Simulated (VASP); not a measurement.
Set up this calculation in VASP 6.6.1, as the native input.

```yaml
Task: single point
Functional: LDA
Potentials_or_basis: VASP PAW LDA potentials, release 64 (B, P)
Cutoff: 500 eV
k_mesh: 8 × 8 × 8
Occupations: gaussian, width 0.01 eV
Spin: no spin polarisation
Dipole_correction: no
Further_INCAR_settings: ALGO = Normal; EDIFF = 1e-06; NBANDS = 11
```

The structure of BP lies in POSCAR:

```
BP
1.0
   -0.0112269157      2.2397696746      2.2397696746
    2.2397696746     -0.0112269157      2.2397696746
    2.2397696746      2.2397696746     -0.0112269157
B P
1 1
Direct
    0.0002325688      0.0002325688      0.0002325688
    0.7497674312      0.7497674312      0.7497674312
```

This cell differs from its parent crystal: equal xy, yz and zx engineering shears of -0.5 %.

One way to write it, as run:

INCAR

```
PREC = Accurate
ENCUT = 500
EDIFF = 1E-6
ISMEAR = 0
SIGMA = 0.01
LREAL = False
LASPH = True
NELM = 120
ALGO = Normal
ISIF = 2
LWAVE = False
LCHARG = True
GGA = CA
LELF = True
LVHAR = True
NBANDS = 11
GGA_COMPAT = False
```

KPOINTS

```
Automatic mesh
0
Gamma
  8 8 8
```

Potentials or basis: VASP PAW LDA potentials, release 64 (B, P).

Command:

```console
$ cat potpaw_LDA.64/B/POTCAR potpaw_LDA.64/P/POTCAR > POTCAR
$ mpirun -np 1 vasp_std > vasp.out
```

Results of the run:

| Quantity | Value |
| --- | --- |
| Pressure | -0.1 GPa |
| Band gap on the k mesh | 1.14 eV (least direct gap 3.34 eV) |

Caveat: the cell differs from its parent crystal (equal xy, yz and zx engineering shears of -0.5 %).

Wall time 12 s on 1 thread of Intel Xeon 8259CL, with other jobs on the host, peak memory 0.13 GiB.
